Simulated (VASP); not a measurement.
# Mg2HO2 in VASP: a series of runs, part 2 of 2

VASP 6.6.1. The steps go on from the part before.

### 4 Single point, PBE+D3(BJ)

INCAR reads:

```
PREC = Accurate
ENCUT = 520
EDIFF = 1E-6
ISMEAR = 0
SIGMA = 0.05
LREAL = False
LASPH = True
NELM = 120
ALGO = Normal
ISIF = 2
LWAVE = False
LCHARG = False
LDIPOL = True
IDIPOL = 3
DIPOL = 0.5 0.5 0.251
GGA = PE
IVDW = 12
NBANDS = 28
GGA_COMPAT = False
NELMDL = -8
```

KPOINTS reads:

```
regular mesh
0
Gamma
  6 6 1
```

POSCAR reads:

```
Mg2HO2
1.0
    6.5890342344      0.0000000000      0.0000000000
   -3.2945171172      5.7062710334      0.0000000000
    0.0000000000      0.0000000000     18.0000000000
Mg O H
4 4 2
Direct
    0.1666666667      0.3333333333      0.2222222222
    0.1666666667      0.8333333333      0.2222222222
    0.6666666667      0.3333333333      0.2222222222
    0.6666666667      0.8333333333      0.2222222222
    0.3333333333      0.1666666667      0.2222222222
    0.3333333333      0.6666666667      0.2222222222
    0.8333333333      0.1666666667      0.2222222222
    0.8333333333      0.6666666667      0.2222222222
    0.8069132762      0.8069122061      0.3666666667
    0.6930867238      0.6930877939      0.3666666667
```

Potentials or basis: VASP PAW PBE potentials, release 64 (Mg, O, H).

On the command line:

```bash
> cat potpaw_PBE.64/Mg/POTCAR potpaw_PBE.64/O/POTCAR potpaw_PBE.64/H/POTCAR > POTCAR
> mpirun -np 1 vasp_std > vasp.out
```

OUTCAR:

```text
PREC = Accurate
   ENCUT = 520
   EDIFF = 1E-6
   ISMEAR = 0
   LREAL = False
   LASPH = True
   NELM = 120
   ISIF = 2
   GGA = PE
   IVDW = 12
   NELMDL = -8
 IVDW          = 12

 ion  position               nearest neighbor table
   1  0.167  0.333  0.222-   5 1.90   7 1.90   6 1.90   3 3.29   3 3.29   2 3.29   2 3.29   4 3.29
                             4 3.29
   2  0.167  0.833  0.222-   6 1.90   8 1.90   5 1.90   4 3.29   4 3.29   3 3.29   1 3.29   1 3.29
                             3 3.29
   3  0.667  0.333  0.222-   7 1.90   5 1.90   8 1.90   1 3.29   1 3.29   2 3.29   4 3.29   4 3.29
                             2 3.29
   4  0.667  0.833  0.222-   8 1.90   6 1.90   7 1.90   2 3.29   2 3.29   1 3.29   3 3.29   3 3.29
                             1 3.29
   5  0.333  0.167  0.222-   1 1.90   3 1.90   2 1.90
   6  0.333  0.667  0.222-   2 1.90   4 1.90   1 1.90
   7  0.833  0.167  0.222-   3 1.90   1 1.90   4 1.90
   8  0.833  0.667  0.222-   4 1.90   2 1.90   3 1.90
   9  0.807  0.807  0.367-  10 0.75
  10  0.693  0.693  0.367-   9 0.75

  LATTYP: Found a hexagonal cell.
 ALAT       =     6.5890342344
 C/A-ratio  =     2.7318115766

  Lattice vectors:

 A1 = (   6.5890342344,   0.0000000000,   0.0000000000)
 A2 = (  -3.2945171172,   5.7062710334,   0.0000000000)
 A3 = (   0.0000000000,   0.0000000000,  18.0000000000)

Analysis of symmetry for initial positions (statically):
=====================================================================
 Subroutine PRICEL returns:
 Original cell was already a primitive cell.

 Routine SETGRP: Setting up the symmetry group for a
 hexagonal supercell.

 Subroutine GETGRP returns: Found  2 space group operations
 (whereof  1 operations were pure point group operations)
 out of a pool of 24 trial point group operations.

The static configuration has the point symmetry C_1 .
 The point group associated with its full space group is C_1h.

Analysis of symmetry for dynamics (positions and initial velocities):
=====================================================================
 Subroutine PRICEL returns:
 Original cell was already a primitive cell.

 Routine SETGRP: Setting up the symmetry group for a
 hexagonal supercell.

 Subroutine GETGRP returns: Found  2 space group operations
 (whereof  1 operations were pure point group operations)
 out of a pool of 24 trial point group operations.

The dynamic configuration has the point symmetry C_1 .
 The point group associated with its full space group is C_1h.

 Subroutine INISYM returns: Found  2 space group operations
 (whereof  1 operations are pure point group operations),
 and found     1 'primitive' translations

----------------------------------------------------------------------------------------

                                     Primitive cell

  volume of cell :     676.7787

  direct lattice vectors                    reciprocal lattice vectors
     6.589034234  0.000000000  0.000000000     0.151767310  0.087622897  0.000000000
    -3.294517117  5.706271033  0.000000000     0.000000000  0.175245794  0.000000000
     0.000000000  0.000000000 18.000000000     0.000000000  0.000000000  0.055555556

  length of vectors
     6.589034234  6.589034234 18.000000000     0.175245794  0.175245794  0.055555556

  position of ions in fractional coordinates (direct lattice)
     0.166666667  0.333333333  0.222222222
     0.166666667  0.833333333  0.222222222
     0.666666667  0.333333333  0.222222222
[... 72 lines left out ...]
   ISTART =      0    job   : 0-new  1-cont  2-samecut
   ICHARG =      2    charge: 1-file 2-atom 10-const
   ISPIN  =      1    spin polarized calculation?
   LNONCOLLINEAR =      F non collinear calculations
   LSORBIT =      F    spin-orbit coupling
   LASPH  =      T    aspherical Exc in radial PAW
   ENCUT  =  520.0 eV  38.22 Ry    6.18 a.u.  12.25 12.25 33.47*2*pi/ulx,y,z
   NELM   =    120;   NELMIN=  2; NELMDL= -8     # of ELM steps
   EDIFF  = 0.1E-05   stopping-criterion for ELM
   LREAL  =      F    real-space projection
   EDIFFG = 0.1E-04   stopping-criterion for IOM
   NSW    =      0    number of steps for IOM
   IBRION =     -1    ionic relax: 0-MD 1-quasi-New 2-CG
   NFREE  =      0    steps in history (QN), initial steepest desc. (CG)
   ISIF   =      2    stress and relaxation
   ISYM   =      2    0-nonsym 1-usesym 2-fastsym
   POTIM  = 0.5000    time-step for ionic-motion
   TEBEG  =    0.0;   TEEND  =   0.0 temperature during run
   PSTRESS=    0.0 pullay stress
   NELECT =      34.0000    total number of electrons
   NUPDOWN=      -1.0000    fix difference up-down
   EMIN   =  10.00;   EMAX   =-10.00  energy-range for DOS
   EFERMI =   0.00;   METHOD = LEGACY
   ISMEAR =     0;   SIGMA  =   0.05  broadening in eV -4-tet -1-fermi 0-gaus
   EFERMI_NEDOS =   21; number of points for ismear=-14 and -15
   IALGO  =     38    algorithm
   IMIX   =      4    mixing-type and parameters
     AMIX     =   0.40;   BMIX     =  1.00
     AMIX_MAG =   1.60;   BMIX_MAG =  1.00
  volume/ion in A,a.u.               =      67.68       456.71
  Fermi-wavevector in a.u.,A,eV,Ry     =   0.604068  1.141522  4.964735  0.364898
  Thomas-Fermi vector in A             =   1.657283
   LORBIT       =      0    0 simple, 1 ext, 2 COOP (PROOUT), +10 PAW based schemes
   GGA     = PE    functional components
   LHFCALC =     F    Hartree Fock is set to
   AEXX    =    0.0000 exact exchange contribution
   IVDW    =    12    specifies the selected vdW correction
   LEPSILON=     F    determine dielectric tensor
   LRPA    =     F    only Hartree local field effects (RPA)
 non-spin polarized calculation
 Gauss-broadening in eV      SIGMA  =   0.05
  energy-cutoff  :      520.00
  volume of cell :      676.78
 maximum number of plane-waves:     18271
 NGX is ok and might be reduce to    50
   NGX = 25   NGY = 25   NGZ = 67

 dipolmoment           0.000000      0.000000      0.000031 electrons x Angstroem

 number of electron      34.0000008 magnetization

 dipolmoment           0.000000      0.000000     -0.014311 electrons x Angstroem

 Free energy of the ion-electron system (eV)
  ---------------------------------------------------
  ext. energy  EPLUGINS =         0.00000000
  ---------------------------------------------------
  free energy    TOTEN  =       -50.64898711 eV

  energy without entropy =      -50.64898711  energy(sigma->0) =      -50.64898711

 E-fermi :  -4.2860     XC(G=0):  -2.2716

 val. band max:       -4.5450269409   @ k =   0.3333   0.3333   0.0000
 cond. band min:      -0.9994121599   @ k =   0.0000   0.0000   0.0000
 fundamental gap:      3.5456147810
 Fermi energy:        -4.2860446476

 k-point     1 :       0.0000    0.0000    0.0000
  band No.  band energies     occupation
      1     -19.9040      2.00000
      2     -19.5115      2.00000
      3     -19.4958      2.00000
      4     -19.4590      2.00000
      5      -9.6116      2.00000
      6      -6.8881      2.00000
[... 392 lines left out ...]
     27       3.0160      0.00000
     28       3.2263      0.00000

------------------------ aborting loop because EDIFF is reached ----------------------------------------

 vacuum level on the upper side and lower side of the slab       (xc-potential included)        -0.144        -0.021

 Edisp (eV)   -0.71280

 E8    (eV) :    -0.2876

  FORCE on cell =-STRESS in cart. coord.  units (eV):
  Direction    XX          YY          ZZ          XY          YZ          ZX
  --------------------------------------------------------------------------------------
  -------------------------------------------------------------------------------------
  Total      -0.17945    -0.22735     0.30289    -0.04148     0.12303    -0.21309
  in kB      -0.42483    -0.53821     0.71705    -0.09819     0.29125    -0.50447
  external pressure =       -0.08 kB  Pullay stress =        0.00 kB

 VOLUME and BASIS-vectors are now :
 -----------------------------------------------------------------------------
  energy-cutoff  :      520.00
  volume of cell :      676.78
      direct lattice vectors                 reciprocal lattice vectors
     6.589034234  0.000000000  0.000000000     0.151767310  0.087622897  0.000000000
    -3.294517117  5.706271033  0.000000000     0.000000000  0.175245794  0.000000000
     0.000000000  0.000000000 18.000000000     0.000000000  0.000000000  0.055555556

 POSITION                                       TOTAL-FORCE (eV/Angst)
 -----------------------------------------------------------------------------------
      0.00000      1.90209      4.00000        -0.017627      0.010177     -0.031496
     -1.64726      4.75523      4.00000        -0.011898     -0.034748     -0.042119
      3.29452      1.90209      4.00000         0.024144      0.027678     -0.042119
      1.64726      4.75523      4.00000         0.017927     -0.010350      0.025689
      1.64726      0.95105      4.00000        -0.007322      0.004227      0.044299
     -0.00000      3.80418      4.00000         0.004165     -0.007678      0.017933
      4.94178      0.95105      4.00000         0.008732      0.000232      0.017933
      3.29452      3.80418      4.00000         0.063834     -0.036855     -0.152944
      2.65839      4.60446      6.60000        -0.023795      0.053420      0.081411
      2.28338      3.95495      6.60000        -0.058160     -0.006103      0.081411
 -----------------------------------------------------------------------------------
    total drift:                               -0.005352     -0.009085     -0.001951

  FREE ENERGIE OF THE ION-ELECTRON SYSTEM (eV)
  ---------------------------------------------------
  free  energy   TOTEN  =       -51.3617896639 eV

  energy  without entropy=      -51.3617896639  energy(sigma->0) =      -51.36178966

 vacuum level on the upper side and lower side of the slab         0.872         0.975
```

Run time: 9.8 min. Hardware: 1 thread of Oxide Virtual Turin-like, shared host; peak memory 0.79 GiB.

Results:

```yaml
Free_energy: -51.3618 eV
Largest_force: 0.170 eV/Å
Band_gap_on_the_k_mesh: 3.55 eV (least direct gap 3.60 eV)
Dispersion_energy_per_atom: -0.071 eV
```

Forces in eV/Å, atoms in the order of the input:
```
Mg  -0.018  0.010 -0.031
Mg  -0.012 -0.035 -0.042
Mg   0.024  0.028 -0.042
Mg   0.018 -0.010  0.026
O   -0.007  0.004  0.044
O    0.004 -0.008  0.018
O    0.009  0.000  0.018
O    0.064 -0.037 -0.153
H   -0.024  0.053  0.081
H   -0.058 -0.006  0.081
```

### 5 The runs side by side

| cell | gap on the mesh (eV) | largest force (eV/Å) |
| --- | --- | --- |
| as given, atomic positions A | 0.80 | 1.59 |
| as given, atomic positions B | 0.04 | 0.77 |
| as given, atomic positions C | 3.55 | 0.17 |

Alike in all rows: task single point; level PBE+D3(BJ); potentials or basis VASP PAW PBE potentials, release 64 (Mg, O, H); no spin polarisation; k mesh 6 × 6 × 1; cutoff (eV) 520; smearing gaussian 0.05 eV.

Absolute energies hang on the potentials; compare differences alone.
